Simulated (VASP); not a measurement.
# HgTe (F-43m) in VASP: elastic constants with PBEsol

Aim: the elastic constants of HgTe with PBEsol.

All numbers are computed with VASP 6.6.1; they aren't measurements. Logs are shortened: lines on timing, memory, paths and dates and some standing lists are left out, and cuts for length are marked.

### 1 The cell of the first run

The structure is cubic, space group F-43m (No. 216). The conventional cell has a = 6.153 Å, b = 6.153 Å, c = 6.153 Å, α = 90.00°, β = 90.00°, γ = 90.00°. Within 3.5 Å of Hg (site symmetry -43m) lie 4 Te at 2.66 Å. Within 3.5 Å of Te (site symmetry -43m) lie 4 Hg at 2.66 Å.

### 2 Elastic constants, PBEsol

The input, INCAR:

```
SYSTEM = HgTe
ALGO = Normal ; EDIFF = 1E-8
ENCUT = 600 ; GGA = PS
IBRION = 6 ; ISIF = 3
ISMEAR = -1 ; LASPH = .TRUE.
LCHARG = .FALSE. ; LREAL = .FALSE.
LWAVE = .FALSE. ; NELM = 100
NFREE = 2 ; NSW = 1
POTIM = 0.015 ; PREC = Accurate
SIGMA = 0.15
```

The input, KPOINTS:

```
k-points
0
G
  12 12 12
  0 0 0
```

The input, POSCAR:

```
HgTe
1.0
    0.0000000000      3.0764497617      3.0764497617
    3.0764497617      0.0000000000      3.0764497617
    3.0764497617      3.0764497617      0.0000000000
Hg Te
1 1
Direct
    0.0000000000      0.0000000000      0.0000000000
    0.7500000000      0.7500000000      0.7500000000
```

Potentials or basis: VASP PAW PBE potentials, release 64 (Hg, Te).

Command:

```console
$ cat potpaw_PBE.64/Hg/POTCAR potpaw_PBE.64/Te/POTCAR > POTCAR
$ mpirun -np 1 vasp_std > vasp.out
```

OUTCAR:

```text
SYSTEM = HgTe
   EDIFF = 1E-8
   ENCUT = 600
   GGA = PS
   IBRION = 6
   ISIF = 3
   ISMEAR = -1
   LASPH = .TRUE.
   LREAL = .FALSE.
   NELM = 100
   NFREE = 2
   NSW = 1
   POTIM = 0.015
   PREC = Accurate

 ion  position               nearest neighbor table
   1  0.000  0.000  0.000-   2 2.66   2 2.66   2 2.66   2 2.66
   2  0.750  0.750  0.750-   1 2.66   1 2.66   1 2.66   1 2.66

  LATTYP: Found a face centered cubic cell.
 ALAT       =     6.1528995234

  Lattice vectors:

 A1 = (   0.0000000000,   3.0764497617,   3.0764497617)
 A2 = (   3.0764497617,   0.0000000000,   3.0764497617)
 A3 = (   3.0764497617,   3.0764497617,   0.0000000000)

Analysis of symmetry for initial positions (statically):
=====================================================================
 Subroutine PRICEL returns:
 Original cell was already a primitive cell.

 Routine SETGRP: Setting up the symmetry group for a
 face centered cubic supercell.

 Subroutine GETGRP returns: Found 24 space group operations
 (whereof 24 operations were pure point group operations)
 out of a pool of 48 trial point group operations.

The static configuration has the point symmetry T_d .

Analysis of symmetry for dynamics (positions and initial velocities):
=====================================================================
 Subroutine PRICEL returns:
 Original cell was already a primitive cell.

 Routine SETGRP: Setting up the symmetry group for a
 face centered cubic supercell.

 Subroutine GETGRP returns: Found 24 space group operations
 (whereof 24 operations were pure point group operations)
 out of a pool of 48 trial point group operations.

The dynamic configuration has the point symmetry T_d .

 Subroutine INISYM returns: Found 24 space group operations
 (whereof 24 operations are pure point group operations),
 and found     1 'primitive' translations

----------------------------------------------------------------------------------------

                                     Primitive cell

  volume of cell :      58.2344

  direct lattice vectors                    reciprocal lattice vectors
     0.000000000  3.076449762  3.076449762    -0.162525001  0.162525001  0.162525001
     3.076449762  0.000000000  3.076449762     0.162525001 -0.162525001  0.162525001
     3.076449762  3.076449762  0.000000000     0.162525001  0.162525001 -0.162525001

  length of vectors
     4.350756977  4.350756977  4.350756977     0.281501559  0.281501559  0.281501559

  position of ions in fractional coordinates (direct lattice)
     0.000000000  0.000000000  0.000000000
     0.750000000  0.750000000  0.750000000

  ion indices of the primitive-cell ions
   primitive index   ion index
                 1           1
                 2           2

----------------------------------------------------------------------------------------

 KPOINTS: k-points

Automatic generation of k-mesh.
 Grid dimensions read from file:
 generate k-points for:   12   12   12

 Generating k-lattice:

  Cartesian coordinates                     Fractional coordinates (reciprocal lattice)
    -0.013543750  0.013543750  0.013543750     0.083333333  0.000000000  0.000000000
     0.013543750 -0.013543750  0.013543750     0.000000000  0.083333333  0.000000000
     0.013543750  0.013543750 -0.013543750     0.000000000  0.000000000  0.083333333

  Length of vectors
[... 110 lines left out ...]
  -------------------------------------------------------------------------------------
  Total        4.1066730      4.1066730      4.1066730      0.0000000     -0.0000000      0.0000000
  in kB      112.9851141    112.9851141    112.9851141      0.0000000     -0.0000000      0.0000000
  external PRESSURE =     112.9851141 kB  Pullay stress =       0.0000000 kB
[... 89 lines left out ...]
  FREE ENERGIE OF THE ION-ELECTRON SYSTEM (eV)
  ---------------------------------------------------
  free  energy   TOTEN  =        -3.9890445490 eV

  energy  without entropy=       -3.9846380959  energy(sigma->0) =       -3.98684132

[... ionic steps 4 to 14 ...]

--------------------------------------- Ionic step       15  -------------------------------------------

 number of electron      17.9999999 magnetization

------------------------ aborting loop because EDIFF is reached ----------------------------------------
[... 67 lines left out ...]
--------------------------------------- Ionic step       17  -------------------------------------------

 number of electron      17.9999999 magnetization

 Free energy of the ion-electron system (eV)
  ---------------------------------------------------
  ext. energy  EPLUGINS =         0.00000000
  ---------------------------------------------------
  free energy    TOTEN  =        -4.05391288 eV

  energy without entropy =       -4.04933588  energy(sigma->0) =       -4.05162438

 E-fermi :   4.9348     XC(G=0):  -9.6284

 val. band max:        4.6846743658   @ k =   0.0000   0.0000   0.0000
 cond. band min:       5.2667222619   @ k =   0.0833   0.0000   0.0000
 fundamental gap:      0.5820478960
 Fermi energy:         4.9348426905

 k-point     1 :       0.0000    0.0000    0.0000
  band No.  band energies     occupation
      1      -8.5656      2.00000
      2      -3.6946      2.00000
      3      -3.6773      2.00000
      4      -3.6596      2.00000
      5      -2.9425      2.00000
      6      -2.9420      2.00000
      7       4.2524      1.97908
      8       4.6737      1.70155
      9       4.6812      1.68875
     10       4.6847      1.68256
     11       8.5277      0.00000
     12       8.5393      0.00000
     13       8.5523      0.00000
[... 354 lines left out ...]
  band No.  band energies     occupation
      1      -7.7106      2.00000
      2      -3.5013      2.00000
      3      -3.4508      2.00000
      4      -2.9860      2.00000
      5      -2.9252      2.00000
      6      -2.5628      2.00000
      7      -1.6289      2.00000
      8       1.8927      2.00000
      9       3.0394      1.99999
     10       6.5484      0.00004
     11       8.9083      0.00000
     12      10.1214      0.00000
     13      11.6498      0.00000

 [... further k-points ...]

------------------------ aborting loop because EDIFF is reached ----------------------------------------

  FORCE on cell =-STRESS in cart. coord.  units (eV):
  Direction    XX          YY          ZZ          XY          YZ          ZX
  --------------------------------------------------------------------------------------
  -------------------------------------------------------------------------------------
  Total        4.1067102      4.1102729      4.1102729      0.0000000     -0.1930693      0.0000000
  in kB      112.9861373    113.0841563    113.0841563      0.0000000     -5.3118322      0.0000000
  external PRESSURE =     113.0514833 kB  Pullay stress =       0.0000000 kB
[... 17 lines left out ...]
  FREE ENERGIE OF THE ION-ELECTRON SYSTEM (eV)
  ---------------------------------------------------
  free  energy   TOTEN  =        -4.0539128783 eV

  energy  without entropy=       -4.0493358827  energy(sigma->0) =       -4.05162438

 INTERNAL STRAIN TENSORS FROM STRAINED CELLS
 ============================================

 INTERNAL STRAIN TENSOR FOR ION    1 for displacements in x,y,z  (eV/Angst):
          X           Y           Z          XY          YZ          ZX
  --------------------------------------------------------------------------------
  x    -0.00000    -0.00000    -0.00000     0.00000   -12.88465     0.00000
  y    -0.00000     0.00000    -0.00000    -0.00000     0.00000   -12.88469
  z    -0.00000     0.00000     0.00000   -12.88477    -0.00000     0.00000

 INTERNAL STRAIN TENSORS FROM DISPLACED ATOMS
 ============================================

 INTERNAL STRAIN TENSOR FOR ION    1 for displacements in x,y,z  (eV/Angst):
          X           Y           Z          XY          YZ          ZX
  --------------------------------------------------------------------------------
  x     0.00000     0.00000     0.00000     0.00000   -12.86560     0.00000
  y     0.00000    -0.00000     0.00000     0.00000     0.00000   -12.86560
  z     0.00000     0.00000     0.00000   -12.86560     0.00000     0.00000

 INTERNAL STRAIN TENSOR FOR ION    2 for displacements in x,y,z  (eV/Angst):
          X           Y           Z          XY          YZ          ZX
  --------------------------------------------------------------------------------
  x    -0.00000     0.00000     0.00000     0.00000    12.87939     0.00000
  y    -0.00000    -0.00000    -0.00000     0.00000     0.00000    12.87939
  z     0.00000     0.00000    -0.00000    12.87939     0.00000     0.00000

 Eigenvectors and eigenvalues of the dynamical matrix
 ----------------------------------------------------

   1 f  =    4.724078 THz    29.682255 2PiTHz  157.578268 cm-1    19.537206 meV
             X         Y         Z           dx          dy          dz
      0.000000  0.000000  0.000000    -0.151821   -0.556676   -0.236190
      4.614675  4.614675  4.614675     0.190385    0.698073    0.296183
[... 21 lines left out ...]
   6 f/i=    0.000367 THz     0.002307 2PiTHz    0.012247 cm-1     0.001518 meV
             X         Y         Z           dx          dy          dz
      0.000000  0.000000  0.000000     0.692333   -0.363235    0.003488
      4.614675  4.614675  4.614675     0.552098   -0.289660    0.002781

--------------------------------------------------------------------------------------------------------

 ELASTIC MODULI CONTR FROM IONIC RELAXATION (kBar)
 Direction    XX          YY          ZZ          XY          YZ          ZX
 --------------------------------------------------------------------------------
 XX          -0.0000      0.0000      0.0000      0.0000      0.0000      0.0000
 YY           0.0000     -0.0000      0.0000      0.0000     -0.0000     -0.0000
 ZZ           0.0000      0.0000     -0.0000      0.0000     -0.0000      0.0000
 XY           0.0000      0.0000      0.0000   -640.1835      0.0000      0.0000
 YZ           0.0000     -0.0000     -0.0000      0.0000   -640.1835      0.0000
 ZX           0.0000     -0.0000      0.0000      0.0000      0.0000   -640.1835
 --------------------------------------------------------------------------------

 TOTAL ELASTIC MODULI (kBar)
 Direction    XX          YY          ZZ          XY          YZ          ZX
 --------------------------------------------------------------------------------
 XX         873.0436    815.1273    815.1273      0.0000      0.0000      0.0000
 YY         815.1273    873.0436    815.1273      0.0000     -0.0000     -0.0000
 ZZ         815.1273    815.1273    873.0436      0.0000      0.0000      0.0000
 XY           0.0000      0.0000      0.0000    107.3064     -0.0000     -0.0000
 YZ           0.0000     -0.0000      0.0000     -0.0000    107.3064      0.0000
 ZX           0.0000     -0.0000      0.0000     -0.0000      0.0000    107.3064
 --------------------------------------------------------------------------------
```

Wall time 55 min (1 thread of Intel Xeon Platinum 8259CL at 2.50GHz (Skylake/Cascade Lake), shared host); peak memory 0.84 GiB.

What came out:

```
Elastic constants C11, C12, C44                         : 99, 93, 11 GPa
Voigt bulk modulus                                      : 95 GPa
Highest phonon frequency at Γ, LO-TO splitting left out : 158 cm⁻¹
```

Phonon frequencies in cm⁻¹ (negative: imaginary):
```tsv
q point	frequencies
(0.000, 0.000, 0.000)	0 0 0 158 158 158
```

Elastic tensor in Voigt notation (GPa, in the Cartesian axes of the cell as first typed):
```
99 93 93  0  0  0
93 99 93  0  0  0
93 93 99  0  0  0
 0  0  0 11  0  0
 0  0  0  0 11  0
 0  0  0  0  0 11
```

Clamped-ion elastic tensor (GPa):
```
99 93 93  0  0  0
93 99 93  0  0  0
93 93 99  0  0  0
 0  0  0 75  0  0
 0  0  0  0 75  0
 0  0  0  0  0 75
```

Pressure term: the cell is under a pressure of 11.3 GPa, the mean of the first three numbers on OUTCAR's first "in kB" line. VASP's IBRION = 6 tables leave the pressure out of the nine constants of the upper-left block (C11, C12, …, C33). This is a convention, and it matters only for a stressed cell: the moduli and the test of stability need the slopes of stress against strain, which include it. So 11.3 GPa was added to those nine, and the others, such as C44, are unchanged. That makes C11 99 GPa in place of 87, and the Voigt bulk modulus 95 GPa in place of 83. The table in the OUTCAR excerpt is as VASP printed it.

Caveat: the cell is under stress, which shifts elastic constants; the PAW data sets were made with another functional, which shifts forces and pressure a little; spin-orbit coupling is left out, which moves the levels of the heavy elements.
